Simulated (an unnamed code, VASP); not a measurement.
# One calculation of BaCu3Ge, two programs

```
Ba Cu Ge
1.0
     4.76603    0.00000    0.00000
     0.00000    4.76603    0.00000
     0.00000    0.00000    4.76603
Ba Cu Ge
1 3 1
Direct
  0.00000 0.00000 0.00000
  0.00000 0.50000 0.50000
  0.50000 0.00000 0.50000
  0.50000 0.50000 0.00000
  0.50000 0.50000 0.50000
```

Alike in both runs: task single point; functional PBE; k mesh 6 × 6 × 6; occupations gaussian, width 0.1 eV; no spin polarisation.

```csv
,VASP,unnamed code
version,VASP 6.6.1,unnamed code
potentials or method,"VASP PAW PBE potentials, release 64 (Ba_sv, Cu, Ge_d)","scalar-relativistic, plane waves, PAW"
plane-wave cutoff (eV),520,420
valence electrons in the cell,57,81
```

The unnamed code gave:

* gap on the k mesh at the Fermi level (eV): none
* pressure (GPa): -0.1

Q: What did VASP give for the same quantities?

A: gap on the k mesh at the Fermi level (eV): none; pressure (GPa): 0.2.

A gap of «none» marks a metal or a gap that the smearing closes. VASP's potentials hold 57 valence electrons a cell and the unnamed code's 81, so a difference there can come from the potentials and not from the codes.

Spin-orbit coupling is off throughout.

Time and hardware:

- unnamed code: 7.5 s of wall time on 1 thread of an Arm Neoverse V1, started by `dft run input.yaml --threads 1 --pin off --max-ram 2560MiB --backend cpu --events-out ev --progress --plain --runs-dir out`.

Each time is that of a single run on a host shared with other jobs, which can slow it. A run may also have computed things that aren't shown. The unnamed code was a development build. These times show the scale of the cost.
